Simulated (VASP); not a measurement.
# Ti (P2_1/m) in VASP: single point with PBE

Aim: the single point of Ti with PBE.

All numbers are computed with VASP 6.6.1; they aren't measurements. Logs are shortened: lines on timing, memory, paths and dates and some standing lists are left out, and cuts for length are marked.

### 1 The cell of the first run

The typed cell holds 10 atoms: a = 5.098 Å, b = 8.060 Å, c = 4.568 Å, α = 90.00°, β = 90.00°, γ = 108.43°.

### 2 Single point, PBE

Contents of INCAR:

```
SYSTEM = Ti
PREC = Accurate ; ENCUT = 500
EDIFF = 1E-6 ; ISMEAR = 0
SIGMA = 0.1 ; LREAL = .FALSE.
LASPH = .TRUE. ; NELM = 120
ALGO = Normal ; ISIF = 2
LWAVE = .FALSE. ; LCHARG = .FALSE.
GGA = PE ; NBANDS = 71
GGA_COMPAT = .FALSE.
```

Contents of KPOINTS:

```
regular mesh
0
G
  7 5 8
  0 0 0
```

Contents of POSCAR:

```
Ti
1.0
    5.0976115225      0.0000000000      0.0000000000
   -2.5488057613      7.6464172838      0.0000000000
    0.0000000000      0.0000000000      4.5677715366
Ti
10
Direct
    0.7264521597      0.7999502624      0.2500000000
    0.5264521597      0.3999502624      0.2500000000
    0.1264521597      0.5999502624      0.2500000000
    0.3264521597     -0.0000497376      0.2500000000
    0.9264521597      0.1999502624      0.2500000000
    0.4735478403      0.6000497376      0.7500000000
    0.2735478403      0.2000497376      0.7500000000
    0.8735478403      0.4000497376      0.7500000000
    0.0735478403      0.8000497376      0.7500000000
    0.6735478403      0.0000497376      0.7500000000
```

Potentials or basis: VASP PAW PBE potentials, release 64 (Ti_sv).

Started as:

```
$ cat potpaw_PBE.64/Ti_sv/POTCAR > POTCAR
$ mpirun -np 1 vasp_std > vasp.out
```

OUTCAR:

```text
SYSTEM = Ti
   PREC = Accurate
   ENCUT = 500
   EDIFF = 1E-6
   ISMEAR = 0
   LREAL = .FALSE.
   LASPH = .TRUE.
   NELM = 120
   ISIF = 2
   GGA = PE

 ion  position               nearest neighbor table
   1  0.726  0.800  0.250-   6 2.86   6 2.86  10 2.86  10 2.86   9 2.89   9 2.89
   2  0.526  0.400  0.250-   7 2.86   7 2.86   6 2.86   6 2.86   8 2.89   8 2.89
   3  0.126  0.600  0.250-   8 2.86   8 2.86   9 2.86   9 2.86   6 2.89   6 2.89
   4  0.326  1.000  0.250-   9 2.86   9 2.86   7 2.86   7 2.86  10 2.89  10 2.89
   5  0.926  0.200  0.250-  10 2.86  10 2.86   8 2.86   8 2.86   7 2.89   7 2.89
   6  0.474  0.600  0.750-   1 2.86   1 2.86   2 2.86   2 2.86   3 2.89   3 2.89
   7  0.274  0.200  0.750-   2 2.86   2 2.86   4 2.86   4 2.86   5 2.89   5 2.89
   8  0.874  0.400  0.750-   3 2.86   3 2.86   5 2.86   5 2.86   2 2.89   2 2.89
   9  0.074  0.800  0.750-   4 2.86   4 2.86   3 2.86   3 2.86   1 2.89   1 2.89
  10  0.674  0.000  0.750-   5 2.86   5 2.86   1 2.86   1 2.86   4 2.89   4 2.89
[... 8 lines left out ...]
 A1 = (   2.5488057613,  -7.6464172838,   0.0000000000)
 A2 = (   2.5488057612,   7.6464172838,   0.0000000000)
 A3 = (   0.0000000000,   0.0000000000,   4.5677715366)

Analysis of symmetry for initial positions (statically):
=====================================================================
 Subroutine PRICEL returns following result:

  LATTYP: Found a base centered orthorhombic cell.
 ALAT       =     3.0585669135
 B/A-ratio  =     1.6666666667
 C/A-ratio  =     1.4934352152

  Lattice vectors:

 A1 = (   2.5488057612,   1.5292834568,   0.0000000000)
 A2 = (  -2.5488057613,   1.5292834568,   0.0000000000)
 A3 = (   0.0000000000,   0.0000000000,   4.5677715366)

   5 primitive cells build up your supercell.

 Routine SETGRP: Setting up the symmetry group for a
 base centered orthorhombic supercell.

 Subroutine GETGRP returns: Found  4 space group operations
 (whereof  2 operations were pure point group operations)
 out of a pool of  8 trial point group operations.

The static configuration has the point symmetry S_2 .
 The point group associated with its full space group is C_2h.

Analysis of symmetry for dynamics (positions and initial velocities):
=====================================================================
 Subroutine PRICEL returns following result:

  LATTYP: Found a base centered orthorhombic cell.
 ALAT       =     3.0585669135
 B/A-ratio  =     1.6666666667
 C/A-ratio  =     1.4934352152

  Lattice vectors:

 A1 = (   2.5488057612,   1.5292834568,   0.0000000000)
 A2 = (  -2.5488057613,   1.5292834568,   0.0000000000)
 A3 = (   0.0000000000,   0.0000000000,   4.5677715366)

   5 primitive cells build up your supercell.

 Routine SETGRP: Setting up the symmetry group for a
 base centered orthorhombic supercell.

 Subroutine GETGRP returns: Found  4 space group operations
 (whereof  2 operations were pure point group operations)
 out of a pool of  8 trial point group operations.

The dynamic configuration has the point symmetry S_2 .
 The point group associated with its full space group is C_2h.

 Subroutine INISYM returns: Found  4 space group operations
 (whereof  2 operations are pure point group operations),
 and found     5 'primitive' translations

----------------------------------------------------------------------------------------

                                     Primitive cell

  volume of cell :      35.6089

  direct lattice vectors                    reciprocal lattice vectors
     2.548805761  1.529283457  0.000000000     0.196170304  0.326950506  0.000000000
    -2.548805761  1.529283457  0.000000000    -0.196170304  0.326950506  0.000000000
     0.000000000  0.000000000  4.567771537     0.000000000  0.000000000  0.218925135

  length of vectors
     2.972392757  2.972392757  4.567771537     0.381286534  0.381286534  0.218925135

  position of ions in fractional coordinates (direct lattice)
     0.326352685  0.673398628  0.250000000
     0.673647316  0.326601373  0.750000000

  ion indices of the primitive-cell ions
   primitive index   ion index
[... 33 lines left out ...]
|     Your reciprocal lattice and k-lattice belong to different lattice       |
|     classes:                                                                |
|                                                                             |
|        The reciprocal lattice is base centered orthorhombic,                |
|        whereas your k-lattice is simple monoclinic.                         |
|                                                                             |
|     Results are often still useful ...                                      |
|                                                                             |
 -----------------------------------------------------------------------------

 WARNING: IBZKPT: internal override: KBLOWUP is changed to .FALSE.
      ... skipping the blow-up phase ...

 Subroutine IBZKPT returns following result:
 ===========================================

 Found     90 irreducible k-points:

 Following reciprocal coordinates:
            Coordinates               Weight
  0.000000  0.000000  0.000000      1.000000
  0.142857  0.000000  0.000000      2.000000
  0.285714 -0.000000  0.000000      2.000000
  0.428571 -0.000000  0.000000      2.000000
  0.000000  0.200000  0.000000      2.000000
  0.142857  0.200000  0.000000      2.000000
[... 16 lines left out ...]
  0.000000  0.200000  0.125000      4.000000
  0.142857  0.200000  0.125000      4.000000
 [... further k-points ...]
   k-points           NKPTS =     90   k-points in BZ     NKDIM =     90   number of bands    NBANDS=     71
   number of dos      NEDOS =    301   number of ions     NIONS =     10
   total plane-waves  NPLWV =  86400
   dimension x,y,z NGX =    40 NGY =   60 NGZ =   36
   dimension x,y,z NGXF=    80 NGYF=  120 NGZF=   72
   ions per type =              10
   NGX,Y,Z   is equivalent  to a cutoff of  13.05, 12.38, 13.10 a.u.
   NGXF,Y,Z  is equivalent  to a cutoff of  26.09, 24.75, 26.20 a.u.
 SYSTEM =  Ti
   PREC   = accura    normal or accurate (medium, high low for compatibility)
   ISTART =      0    job   : 0-new  1-cont  2-samecut
   ICHARG =      2    charge: 1-file 2-atom 10-const
   ISPIN  =      1    spin polarized calculation?
   LNONCOLLINEAR =      F non collinear calculations
   LSORBIT =      F    spin-orbit coupling
   LASPH  =      T    aspherical Exc in radial PAW
   ENCUT  =  500.0 eV  36.75 Ry    6.06 a.u.   9.29 14.70  8.33*2*pi/ulx,y,z
   NELM   =    120;   NELMIN=  2; NELMDL= -5     # of ELM steps
   EDIFF  = 0.1E-05   stopping-criterion for ELM
   LREAL  =      F    real-space projection
   EDIFFG = 0.1E-04   stopping-criterion for IOM
   NSW    =      0    number of steps for IOM
   IBRION =     -1    ionic relax: 0-MD 1-quasi-New 2-CG
   NFREE  =      0    steps in history (QN), initial steepest desc. (CG)
   ISIF   =      2    stress and relaxation
   ISYM   =      2    0-nonsym 1-usesym 2-fastsym
   POTIM  = 0.5000    time-step for ionic-motion
   TEBEG  =    0.0;   TEEND  =   0.0 temperature during run
   PSTRESS=    0.0 pullay stress
   NELECT =     120.0000    total number of electrons
   NUPDOWN=      -1.0000    fix difference up-down
   EMIN   =  10.00;   EMAX   =-10.00  energy-range for DOS
   EFERMI =   0.00;   METHOD = LEGACY
   ISMEAR =     0;   SIGMA  =   0.10  broadening in eV -4-tet -1-fermi 0-gaus
   EFERMI_NEDOS =   21; number of points for ismear=-14 and -15
   IALGO  =     38    algorithm
   IMIX   =      4    mixing-type and parameters
     AMIX     =   0.40;   BMIX     =  1.00
     AMIX_MAG =   1.60;   BMIX_MAG =  1.00
  volume/ion in A,a.u.               =      17.80       120.15
  Fermi-wavevector in a.u.,A,eV,Ry     =   1.435354  2.712425 28.031263  2.060240
  Thomas-Fermi vector in A             =   2.554661
   LORBIT       =      0    0 simple, 1 ext, 2 COOP (PROOUT), +10 PAW based schemes
   GGA     = PE    functional components
   LHFCALC =     F    Hartree Fock is set to
   AEXX    =    0.0000 exact exchange contribution
   IVDW    =     0    specifies the selected vdW correction
   LEPSILON=     F    determine dielectric tensor
   LRPA    =     F    only Hartree local field effects (RPA)
 non-spin polarized calculation
 Gauss-broadening in eV      SIGMA  =   0.10
  energy-cutoff  :      500.00
  volume of cell :      178.04
 maximum number of plane-waves:      4551
 NGX is ok and might be reduce to    40

 number of electron     120.0000047 magnetization

 Free energy of the ion-electron system (eV)
  ---------------------------------------------------
  ext. energy  EPLUGINS =         0.00000000
  ---------------------------------------------------
  free energy    TOTEN  =       -78.26449787 eV

  energy without entropy =      -78.20622968  energy(sigma->0) =      -78.23536378

 E-fermi :   8.0701     XC(G=0): -11.3795

 val. band max:        8.0700578517   @ k =   0.0000   0.4000   0.2500
 cond. band min:       8.0705591744   @ k =   0.0000   0.0000   0.0000
 fundamental gap:      0.0005013227
 Fermi energy:         8.0700695901

 k-point     1 :       0.0000    0.0000    0.0000
  band No.  band energies     occupation
      1     -48.8373      2.00000
      2     -48.7626      2.00000
      3     -48.7626      2.00000
      4     -48.7213      2.00000
      5     -48.7213      2.00000
      6     -48.6954      2.00000
[... 1765 lines left out ...]
     70       9.0900      0.00000
     71       9.1232      0.00000

 [... further k-points ...]

------------------------ aborting loop because EDIFF is reached ----------------------------------------

  FORCE on cell =-STRESS in cart. coord.  units (eV):
  Direction    XX          YY          ZZ          XY          YZ          ZX
  --------------------------------------------------------------------------------------
  -------------------------------------------------------------------------------------
  Total       -3.1209775     -5.5085251     -0.4172415      0.0326196      0.0000000      0.0000000
  in kB      -28.0848509    -49.5697596     -3.7546460      0.2935351      0.0000000      0.0000000
  external PRESSURE =     -27.1364188 kB  Pullay stress =       0.0000000 kB

 VOLUME and BASIS-vectors are now :
 -----------------------------------------------------------------------------
  energy-cutoff  :      500.00
  volume of cell :      178.04
      direct lattice vectors                 reciprocal lattice vectors
     5.097611523  0.000000000  0.000000000     0.196170304  0.065390101  0.000000000
    -2.548805761  7.646417284  0.000000000     0.000000000  0.130780202  0.000000000
     0.000000000  0.000000000  4.567771537     0.000000000  0.000000000  0.218925135

 POSITION                                       TOTAL-FORCE (eV/Angst)
 -----------------------------------------------------------------------------------
      1.66425      6.11675      1.14194         0.000395     -0.000040     -0.000000
      1.66425      3.05819      1.14194         0.000395     -0.000040      0.000000
     -0.88455      4.58747      1.14194         0.000395     -0.000040     -0.000000
     -0.88455      7.64604      1.14194         0.000395     -0.000040      0.000000
      4.21306      1.52890      1.14194         0.000395     -0.000040      0.000000
      0.88455      4.58823      3.42583        -0.000395      0.000040     -0.000000
      0.88455      1.52966      3.42583        -0.000395      0.000040      0.000000
      3.43336      3.05895      3.42583        -0.000395      0.000040     -0.000000
     -1.66425      6.11751      3.42583        -0.000395      0.000040      0.000000
      3.43336      0.00038      3.42583        -0.000395      0.000040      0.000000
 -----------------------------------------------------------------------------------
    total drift:                                0.000000      0.000000      0.000000

  FREE ENERGIE OF THE ION-ELECTRON SYSTEM (eV)
  ---------------------------------------------------
  free  energy   TOTEN  =       -78.2644978749 eV

  energy  without entropy=      -78.2062296767  energy(sigma->0) =      -78.23536378
```

Wall time 41 min (1 thread of Oxide Virtual Turin-like, shared host); peak memory 0.73 GiB.

Results:

```yaml
Free_energy: -78.2645 eV
Pressure: -2.7 GPa
Band_gap_on_the_k_mesh: zero (bands 60 and 61 overlap by 0.39 eV)
```
